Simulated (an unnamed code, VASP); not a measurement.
# One calculation of Y, two programs

Contents of POSCAR:

```
Y
1.0
    0.0000000000      2.5844000000      2.6838000000
    2.5844000000      0.0000000000      2.6838000000
    2.5844000000      2.5844000000      0.0000000000
Y
1
Direct
    0.0000000000      0.0000000000      0.0000000000
```

INCAR.step1

```
ALGO = Normal
EDIFF = 1E-4
ENCUT = 520
GGA = PE
ISMEAR = 0
LASPH = True
LCHARG = False
LREAL = False
LWAVE = True
NBANDS = 12
NELM = 100
PREC = Accurate
SIGMA = 0.15
```

INCAR.step2

```
ALGO = Normal
EDIFF = 1E-6
ENCUT = 520
ISIF = 2
ISMEAR = 0
ISTART = 1
LASPH = True
LCHARG = False
LMIXTAU = True
LREAL = False
LWAVE = False
METAGGA = R2SCAN
NBANDS = 12
NELM = 100
PREC = Accurate
SIGMA = 0.15
```

The input KPOINTS:

```
k-points
0
Gamma
  16 16 16
```

Input for the unnamed code:

```yaml
crystal:
  lattice:
    - [0.0, 2.5844, 2.6838]
    - [2.5844, 0.0, 2.6838]
    - [2.5844, 2.5844, 0.0]
  atoms:
    - { symbol: "Y", position: [0.0, 0.0, 0.0] }
basis:
  ecutwfc: 500
kpoints:
  mp_grid: { grid: [16, 16, 16] }
hamiltonian:
  xc: r2scan
scf:
  occupations: { method: gaussian, width: 0.15 }
output:
  forces: true
  stress: true
  eigenvalues: true
  write_density: true
  write_potential: true
  elf: true
  volumetric_format: npy
```

Change from the starting cell: strain +0.040 along x and y, +0.080 along z, atoms carried along.

Alike in both runs: task single point; functional r2SCAN; k mesh 16 × 16 × 16; occupations gaussian, width 0.15 eV; no spin polarisation.

```csv
,VASP,unnamed code
version,VASP 6.6.1,unnamed code
potentials or method,"VASP PAW PBE potentials, release 64 (Y_sv)","scalar-relativistic, plane waves, PAW"
plane-wave cutoff (eV),520,500
valence electrons in the cell,11,11
```

```tsv
	VASP	unnamed code	unnamed code less VASP
gap on the k mesh at the Fermi level (eV)	none	none	-
pressure (GPa)	-2.4	-2.5	-0.12
traceless stress, the component that is largest in VASP (GPa)	-0.47	-0.47	-0.004
```

VASP's potentials were made for PBE, not for r2SCAN. A gap of «none» marks a metal or a gap that the smearing closes.

How long it took:

|  | unnamed code | VASP |
| --- | --- | --- |
| wall time | 23 s | not given |
| run on | 1 thread | 1 core |
| processor | Arm Neoverse V1 | Intel Xeon 6975P-C (Granite Rapids) |
| launch command | `dft run input.yaml --threads 1 --pin off --max-ram 2560MiB --backend cpu --events-out ev --progress --plain --runs-dir out` | `mpirun -np 1 vasp_std > vasp.out` |

Each run was timed once on a host shared with other jobs, which can slow it. A time includes anything else that the run computed. The unnamed code was a development build. These times show the scale of the cost.
